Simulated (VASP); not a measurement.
# BaOs in VASP: notebook, part 2 of 2

VASP 6.6.1. The steps go on from the part before.

**4. Single point, PBEsol (24.40 Å³/atom)**

This run uses another cell than the first one, of 24.40 Å³/atom.

INCAR

```
SYSTEM = BaOs
  PREC = Accurate
  ENCUT = 600
  EDIFF = 1E-6
  ISMEAR = 0
  SIGMA = 0.05
  LREAL = .FALSE.
  LASPH = .TRUE.
  NELM = 120
  ALGO = Normal
  ISIF = 2
  LWAVE = .FALSE.
  LCHARG = .FALSE.
  GGA = PS
  NBANDS = 16
  GGA_COMPAT = .FALSE.
```

KPOINTS

```
regular mesh
0
G
  8 8 8
  0 0 0
```

POSCAR

```
BaOs
1.0
    3.6545530226      0.0000000000      0.0000000000
    0.0000000000      3.6545530226      0.0000000000
    0.0000000000      0.0000000000      3.6545530226
Ba Os
1 1
Direct
    0.0000000000      0.0000000000      0.0000000000
    0.5000000000      0.5000000000      0.5000000000
```

Potentials or basis: VASP PAW PBE potentials, release 64 (Ba_sv, Os).

On the command line:

```bash
> cat potpaw_PBE.64/Ba_sv/POTCAR potpaw_PBE.64/Os/POTCAR > POTCAR
> mpirun -np 1 vasp_std > vasp.out
```

OUTCAR:

```text
SYSTEM = BaOs
   PREC = Accurate
   ENCUT = 600
   EDIFF = 1E-6
   ISMEAR = 0
   LREAL = .FALSE.
   LASPH = .TRUE.
   NELM = 120
   ISIF = 2
   GGA = PS

 ion  position               nearest neighbor table
   1  0.000  0.000  0.000-   2 3.16   2 3.16   2 3.16   2 3.16   2 3.16   2 3.16   2 3.16   2 3.16

   2  0.500  0.500  0.500-   1 3.16   1 3.16   1 3.16   1 3.16   1 3.16   1 3.16   1 3.16   1 3.16

  LATTYP: Found a simple cubic cell.
 ALAT       =     3.6545530226

  Lattice vectors:

 A1 = (   3.6545530226,   0.0000000000,   0.0000000000)
 A2 = (   0.0000000000,   3.6545530226,   0.0000000000)
 A3 = (   0.0000000000,   0.0000000000,   3.6545530226)

Analysis of symmetry for initial positions (statically):
=====================================================================
 Subroutine PRICEL returns:
 Original cell was already a primitive cell.

 Routine SETGRP: Setting up the symmetry group for a
 simple cubic supercell.

 Subroutine GETGRP returns: Found 48 space group operations
 (whereof 48 operations were pure point group operations)
 out of a pool of 48 trial point group operations.

The static configuration has the point symmetry O_h .

[... 156 lines left out ...]
  ---------------------------------------------------
  free energy    TOTEN  =       -11.10789816 eV

  energy without entropy =      -11.10303415  energy(sigma->0) =      -11.10546616

 E-fermi :   3.9826     XC(G=0): -11.1408

 val. band max:        3.9586066435   @ k =   0.3750   0.0000   0.0000
 cond. band min:       3.9869652378   @ k =   0.3750   0.1250   0.0000
 fundamental gap:      0.0283585943
 Fermi energy:         3.9826021352

 k-point     1 :       0.0000    0.0000    0.0000
  band No.  band energies     occupation
      1     -22.4951      2.00000
      2      -7.1689      2.00000
      3      -7.1689      2.00000
      4      -7.1689      2.00000
      5      -0.2617      2.00000
      6       1.2689      2.00000
[... 433 lines left out ...]
      3      -8.2687      2.00000
      4      -7.1420      2.00000
      5       0.8979      2.00000
      6       2.4451      2.00000
[... 8 lines left out ...]
     15      12.2748      0.00000
     16      13.7322      0.00000

 [... further k-points ...]
[... 5 lines left out ...]
  --------------------------------------------------------------------------------------
  -------------------------------------------------------------------------------------
  Total        0.3883182      0.3883182      0.3883182      0.0000000     -0.0000000     -0.0000000
  in kB       12.7466329     12.7466329     12.7466329      0.0000000     -0.0000000     -0.0000000
  external PRESSURE =      12.7466329 kB  Pullay stress =       0.0000000 kB

 VOLUME and BASIS-vectors are now :
 -----------------------------------------------------------------------------
  energy-cutoff  :      600.00
  volume of cell :       48.81
      direct lattice vectors                 reciprocal lattice vectors
     3.654553023  0.000000000  0.000000000     0.273631274  0.000000000  0.000000000
     0.000000000  3.654553023  0.000000000     0.000000000  0.273631274  0.000000000
     0.000000000  0.000000000  3.654553023     0.000000000  0.000000000  0.273631274

 POSITION                                       TOTAL-FORCE (eV/Angst)
 -----------------------------------------------------------------------------------
      0.00000      0.00000      0.00000         0.000000      0.000000      0.000000
      1.82728      1.82728      1.82728         0.000000      0.000000      0.000000
 -----------------------------------------------------------------------------------
    total drift:                                0.000000      0.000000     -0.000000

  FREE ENERGIE OF THE ION-ELECTRON SYSTEM (eV)
  ---------------------------------------------------
  free  energy   TOTEN  =       -11.1078981643 eV

  energy  without entropy=      -11.1030341514  energy(sigma->0) =      -11.10546616
```

OSZICAR:

```text
N       E                     dE             d eps       ncg     rms          rms(c)
DAV:   1     0.109957669894E+03    0.10996E+03   -0.90844E+03  1120   0.117E+03
DAV:   2    -0.553074757363E+01   -0.11549E+03   -0.10509E+03  1328   0.257E+02
DAV:   3    -0.118177977298E+02   -0.62871E+01   -0.59932E+01  1648   0.530E+01
DAV:   4    -0.119141485317E+02   -0.96351E-01   -0.96305E-01  1296   0.672E+00
DAV:   5    -0.119182418113E+02   -0.40933E-02   -0.40931E-02  1752   0.963E-01    0.118E+01
DAV:   6    -0.113237269095E+02    0.59451E+00   -0.39005E+00  1608   0.120E+01    0.397E+00
DAV:   7    -0.111300584511E+02    0.19367E+00   -0.61628E-01  1480   0.555E+00    0.395E+00
DAV:   8    -0.111103502853E+02    0.19708E-01   -0.98813E-02  1568   0.199E+00    0.569E-01
DAV:   9    -0.111078993007E+02    0.24510E-02   -0.70933E-03  1336   0.702E-01    0.181E-01
DAV:  10    -0.111079447785E+02   -0.45478E-04   -0.11271E-03  1632   0.212E-01    0.102E-01
DAV:  11    -0.111078979493E+02    0.46829E-04   -0.99552E-05  1336   0.815E-02    0.191E-02
DAV:  12    -0.111078982241E+02   -0.27481E-06   -0.12364E-05  1600   0.207E-02    0.588E-03
DAV:  13    -0.111078981643E+02    0.59785E-07   -0.13182E-07   640   0.288E-03
   1 F= -.11107898E+02 E0= -.11105466E+02  d E =-.486401E-02
```

It took 34 s on 1 thread of Intel Xeon 8481C, shared host; peak memory 0.19 GiB.

What came out:

```yaml
Free_energy: -11.1079 eV
Pressure: 1.3 GPa
Band_gap_on_the_k_mesh: zero (bands 9 and 10 overlap by 1.23 eV)
```

Caveat: the PAW data sets were made with another functional, which shifts forces and pressure a little; spin-orbit coupling is left out, which moves the levels of the heavy elements.

**5. Single point, PBEsol (24.88 Å³/atom)**

This run uses another cell than the first one, of 24.88 Å³/atom.

INCAR

```
SYSTEM = BaOs
ALGO = Normal
EDIFF = 1E-6
ENCUT = 600
GGA = PS
GGA_COMPAT = .FALSE.
ISIF = 2
ISMEAR = 0
LASPH = .TRUE.
LCHARG = .FALSE.
LREAL = .FALSE.
LWAVE = .FALSE.
NBANDS = 16
NELM = 120
PREC = Accurate
SIGMA = 0.05
```

KPOINTS

```
k-points
0
G
  8 8 8
  0 0 0
```

POSCAR

```
BaOs
1.0
    3.6782845513      0.0000000000      0.0000000000
    0.0000000000      3.6782845513      0.0000000000
    0.0000000000      0.0000000000      3.6782845513
Ba Os
1 1
Direct
    0.0000000000      0.0000000000      0.0000000000
    0.5000000000      0.5000000000      0.5000000000
```

Potentials or basis: VASP PAW PBE potentials, release 64 (Ba_sv, Os).

On the command line:

```bash
> cat potpaw_PBE.64/Ba_sv/POTCAR potpaw_PBE.64/Os/POTCAR > POTCAR
> mpirun -np 1 vasp_std > vasp.out
```

OUTCAR:

```text
SYSTEM = BaOs
   EDIFF = 1E-6
   ENCUT = 600
   GGA = PS
   ISIF = 2
   ISMEAR = 0
   LASPH = .TRUE.
   LREAL = .FALSE.
   NELM = 120
   PREC = Accurate

 ion  position               nearest neighbor table
   1  0.000  0.000  0.000-   2 3.19   2 3.19   2 3.19   2 3.19   2 3.19   2 3.19   2 3.19   2 3.19

   2  0.500  0.500  0.500-   1 3.19   1 3.19   1 3.19   1 3.19   1 3.19   1 3.19   1 3.19   1 3.19

  LATTYP: Found a simple cubic cell.
 ALAT       =     3.6782845513

  Lattice vectors:

 A1 = (   3.6782845513,   0.0000000000,   0.0000000000)
 A2 = (   0.0000000000,   3.6782845513,   0.0000000000)
 A3 = (   0.0000000000,   0.0000000000,   3.6782845513)

Analysis of symmetry for initial positions (statically):
=====================================================================
 Subroutine PRICEL returns:
 Original cell was already a primitive cell.

 Routine SETGRP: Setting up the symmetry group for a
 simple cubic supercell.

 Subroutine GETGRP returns: Found 48 space group operations
 (whereof 48 operations were pure point group operations)
 out of a pool of 48 trial point group operations.

The static configuration has the point symmetry O_h .

[... 156 lines left out ...]
  ---------------------------------------------------
  free energy    TOTEN  =       -11.11164359 eV

  energy without entropy =      -11.10647765  energy(sigma->0) =      -11.10906062

 E-fermi :   3.8319     XC(G=0): -11.0454

 val. band max:        3.8262065625   @ k =   0.3750   0.1250   0.0000
 cond. band min:       3.8573945142   @ k =   0.3750   0.3750   0.3750
 fundamental gap:      0.0311879517
 Fermi energy:         3.8319209299

 k-point     1 :       0.0000    0.0000    0.0000
  band No.  band energies     occupation
      1     -22.6342      2.00000
      2      -7.3379      2.00000
      3      -7.3379      2.00000
      4      -7.3379      2.00000
      5      -0.3941      2.00000
      6       1.2165      2.00000
[... 433 lines left out ...]
      3      -8.3852      2.00000
      4      -7.3105      2.00000
      5       0.8247      2.00000
      6       2.3370      2.00000
[... 8 lines left out ...]
     15      12.0030      0.00000
     16      13.4130      0.00000

 [... further k-points ...]
[... 5 lines left out ...]
  --------------------------------------------------------------------------------------
  -------------------------------------------------------------------------------------
  Total       -0.0067643     -0.0067643     -0.0067643     -0.0000000      0.0000000     -0.0000000
  in kB       -0.2177690     -0.2177690     -0.2177690     -0.0000000      0.0000000     -0.0000000
  external PRESSURE =      -0.2177690 kB  Pullay stress =       0.0000000 kB

 VOLUME and BASIS-vectors are now :
 -----------------------------------------------------------------------------
  energy-cutoff  :      600.00
  volume of cell :       49.77
      direct lattice vectors                 reciprocal lattice vectors
     3.678284551  0.000000000  0.000000000     0.271865862  0.000000000  0.000000000
     0.000000000  3.678284551  0.000000000     0.000000000  0.271865862  0.000000000
     0.000000000  0.000000000  3.678284551     0.000000000  0.000000000  0.271865862

 POSITION                                       TOTAL-FORCE (eV/Angst)
 -----------------------------------------------------------------------------------
      0.00000      0.00000      0.00000         0.000000      0.000000      0.000000
      1.83914      1.83914      1.83914         0.000000      0.000000      0.000000
 -----------------------------------------------------------------------------------
    total drift:                                0.000000      0.000000     -0.000000

  FREE ENERGIE OF THE ION-ELECTRON SYSTEM (eV)
  ---------------------------------------------------
  free  energy   TOTEN  =       -11.1116435864 eV

  energy  without entropy=      -11.1064776509  energy(sigma->0) =      -11.10906062
```

Run time: 26 s. Hardware: 1 thread of Intel Xeon 8481C, shared host; peak memory 0.19 GiB.

Results:

```
Free energy            : -11.1116 eV
Pressure               : 0.0 GPa
Band gap on the k mesh : zero (bands 9 and 10 overlap by 1.21 eV)
```

Levels at points of the mesh, in eV from the Fermi level:
```tsv
k point	band 5	band 6	band 7	band 8	band 9	band 10	band 11	band 12	band 13	band 14
(0.00, 0.00, 0.00)	-4.23	-2.62	-2.62	-0.27	-0.27	-0.27	4.11	4.11	8.67	8.67
(0.50, 0.00, 0.00)	-1.72	-1.04	-0.21	-0.08	-0.08	0.04	1.15	2.01	3.73	3.73
(0.50, 0.50, 0.00)	-3.53	-1.84	-1.26	-1.26	0.72	0.84	4.10	4.10	4.98	8.05
(0.50, 0.50, 0.50)	-0.10	-0.10	-0.10	-0.06	-0.06	-0.06	0.78	0.78	2.04	10.49
```

Caveat: the PAW data sets were made with another functional, which shifts forces and pressure a little; spin-orbit coupling is left out, which moves the levels of the heavy elements.

**6. Single point, PBEsol (23.45 Å³/atom)**

This run uses another cell than the first one, of 23.45 Å³/atom.

INCAR

```
SYSTEM = BaOs
  PREC = Accurate
  ENCUT = 600
  EDIFF = 1E-6
  ISMEAR = 0
  SIGMA = 0.05
  LREAL = .False.
  LASPH = .True.
  NELM = 120
  ALGO = Normal
  ISIF = 2
  LWAVE = .False.
  LCHARG = .False.
  GGA = PS
  NBANDS = 16
  GGA_COMPAT = .False.
```

KPOINTS

```
Automatic mesh
0
Gamma
  8 8 8
  0 0 0
```

POSCAR

```
BaOs
1.0
    3.6061426467      0.0000000000      0.0000000000
    0.0000000000      3.6061426467      0.0000000000
    0.0000000000      0.0000000000      3.6061426467
Ba Os
1 1
Direct
    0.0000000000      0.0000000000      0.0000000000
    0.5000000000      0.5000000000      0.5000000000
```

Potentials or basis: VASP PAW PBE potentials, release 64 (Ba_sv, Os).

On the command line:

```bash
> cat potpaw_PBE.64/Ba_sv/POTCAR potpaw_PBE.64/Os/POTCAR > POTCAR
> mpirun -np 1 vasp_std > vasp.out
```

It used 28 s of CPU time on 1 thread of Intel(R) Xeon(R) Processor (Emerald Rapids) (shared host).

The run converged. Its results:

```yaml
Free_energy: -11.0751 eV
Pressure: 4.3 GPa
Band_gap_on_the_k_mesh: zero (bands 9 and 10 overlap by 1.28 eV)
```

Levels at points of the mesh, in eV from the Fermi level:
```
           k point  band 6  band 7  band 8  band 9  band 10  band 11  band 12  band 13
(0.00, 0.00, 0.00)   -2.94   -2.94   -0.36   -0.36    -0.36     4.21     4.21     9.12
(0.50, 0.00, 0.00)   -0.93   -0.20   -0.09   -0.09    -0.01     1.31     1.85     3.75
(0.50, 0.50, 0.00)   -2.00   -1.45   -1.45    0.75     0.89     4.39     4.39     5.13
(0.50, 0.50, 0.50)   -0.26   -0.26    0.00    0.00     0.00     0.81     0.81     2.25
```

Caveat: the cell stands under pressure; the PAW data sets were made with another functional, which shifts forces and pressure a little; spin-orbit coupling is left out, which moves the levels of the heavy elements.

**7. The runs side by side**

| cell | gap on the mesh (eV) | pressure (GPa) |
| --- | --- | --- |
| a = 3.667, b = 3.631, c = 3.631 Å, 2 atoms | none | 2.0 |
| a = 3.581 Å, 2 atoms | none | 6.1 |
| a = 3.655 Å, 2 atoms | none | 1.3 |
| a = 3.678 Å, 2 atoms | none | 0.0 |
| a = 3.606 Å, 2 atoms | none | 4.3 |

Alike in all rows: task single point; level PBEsol; potentials or basis VASP PAW PBE potentials, release 64 (Ba_sv, Os); no spin polarisation; k mesh 8 × 8 × 8; cutoff (eV) 600; smearing gaussian 0.05 eV.

Caveats: the PAW data sets were made with another functional, which shifts forces and pressure a little; spin-orbit coupling is left out, which moves the levels of the heavy elements; the cell stands under pressure (at least some runs).

Absolute energies hang on the potentials; compare differences alone.

The gap in the log of VASP goes by the Fermi energy; the results here count the filled bands.